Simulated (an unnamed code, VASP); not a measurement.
## VGe3: VASP beside the unnamed code

```
V Ge
1.0
     0.00000    3.27856    3.27856
     3.27856    0.00000    3.27856
     3.27856    3.27856    0.00000
V Ge
1 3
Direct
  0.00000 0.00000 0.00000
  0.50000 0.50000 0.50000
  0.25000 0.25000 0.25000
  0.75000 0.75000 0.75000
```

Alike in both runs: functional PBE; k mesh 6 × 6 × 6; occupations gaussian, width 0.1 eV; collinear spin.

The unnamed code relaxed the structure, and its values are those at the end. VASP's run is a single point on that final structure, the one shown.

|  | VASP | unnamed code |
| --- | --- | --- |
| version | VASP 6.6.1 | unnamed code |
| potentials or method | VASP PAW PBE potentials, release 64 (V_sv, Ge_d), cutoff 500 eV | scalar-relativistic, plane waves, PAW |
| valence electrons in the cell | 55 | 55 |

VASP gave:

- gap on the k mesh at the Fermi level (eV): none
- pressure (GPa): 0.3
- net moment per atom (μB): 0.79
- size of the moment on the site where the two differ most (μB): 2.50

What did the unnamed code give for the same quantities?

gap on the k mesh at the Fermi level (eV): none; pressure (GPa): 0.4; net moment per atom (μB): 0.79; size of the moment on the site where the two differ most (μB): 2.51.

Site moments also hang on the region over which each program counts them. A gap of «none» marks a metal or a gap that the smearing closes. With one functional, cell and mesh, what is left measures potentials, basis and numerics.

Cost of the runs:

- unnamed code: 47 s of wall time on 1 thread of an Intel Xeon Platinum 8259CL (Skylake/Cascade Lake), started by `dft run input.yaml --threads 1 --pin off --max-ram 2560MiB --backend cpu --events-out ev --progress --plain --runs-dir out`.

Each time is that of a single run on a shared host, so it is rough. The unnamed code's time covers its whole relaxation, of 5 steps. The unnamed code was a development build.
